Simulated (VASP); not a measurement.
**NiO: single point with PBE**

NiO:

```xyz
2
Lattice="1.4899 0.8602 2.4329 -1.4899 0.8602 2.4329 0.0000 -1.7204 2.4329" Properties=species:S:1:pos:R:3 pbc="T T T"
Ni    1.4899    0.8602    2.4329
O     0.0000    0.0000    3.6494
```

This cell differs from its parent crystal: volume scaled by 1.040.

```
Program             : VASP 6.6.1
Task                : single point
Functional          : PBE
Potentials or basis : VASP PAW PBE potentials, release 64 (Ni, O)
Cutoff              : 520 eV
k mesh              : 14 × 14 × 14
Occupations         : gaussian, width 0.05 eV
Spin                : no spin polarisation
```

```
Pressure               : -7.2 GPa
Band gap on the k mesh : zero (band 8 reaches 8.71 eV, above the bottom of band 9 at 6.00 eV)
```

Levels at points of the mesh, in eV from the Fermi level:
| k point | band 5 | band 6 | band 7 | band 8 | band 9 | band 10 | band 11 | band 12 |
| --- | --- | --- | --- | --- | --- | --- | --- | --- |
| (0.00, 0.00, 0.00) | -1.73 | -1.73 | -1.73 | -1.43 | -1.43 | 1.55 | 17.82 | 18.96 |
| (0.50, 0.00, 0.00) | -0.95 | -0.95 | -0.60 | 1.28 | 1.28 | 5.67 | 9.87 | 14.10 |
| (0.50, 0.50, 0.00) | -2.65 | -1.06 | -0.70 | -0.70 | -0.59 | 6.33 | 10.44 | 12.42 |

Wall time 29 s on 1 thread of AMD EPYC 7R43 64-Core Processor (Zen 3), with other jobs on the host, peak memory 0.12 GiB.

Caveat: the run has no spin polarisation; semilocal functionals often make such compounds metallic where correlation or magnetic order opens a gap, which also shifts bond lengths. Spin polarisation is off, so any magnetic state and its effect on volume and gap are missing.
